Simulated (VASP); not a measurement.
# InAs: single point with PBE

InAs, a slab with vacuum:

```xyz
2
Lattice="4.3591 0.0000 0.0000 -2.1796 3.7751 0.0000 0.0000 0.0000 24.6000" Properties=species:S:1:pos:R:3 pbc="T T T"
In    0.0000    2.5167    7.8684
As    2.1796    1.2584    8.5316
```

```
Program             : VASP 6.6.1
Task                : single point
Functional          : PBE
Potentials or basis : VASP PAW PBE potentials, release 64 (In_d, As)
Cutoff              : 400 eV
k mesh              : 6 × 6 × 1
Occupations         : fermi-dirac, width 0.02 eV
Spin                : no spin polarisation
```

```
Band gap on the k mesh : 0.80 eV
```

Levels at points of the mesh, in eV from the valence-band top:
```
           k point  band 5  band 6  band 7  band 8  band 9  band 10  band 11  band 12  band 13  band 14
(0.00, 0.00, 0.00)  -13.86  -10.33   -2.24    0.00    0.00     0.80     3.22     4.68     4.97     4.97
(0.50, 0.00, 0.00)  -13.82   -9.29   -4.96   -1.21   -0.42     1.72     2.73     5.78     6.62     7.24
```

Run time: 2.2 min on 1 thread of Intel Xeon 8481C, on a shared host, peak memory 0.35 GiB.

Caveat: semilocal functionals underestimate gaps, and a narrow one can read as zero; spin-orbit coupling is left out, which moves the levels of the heavy elements.
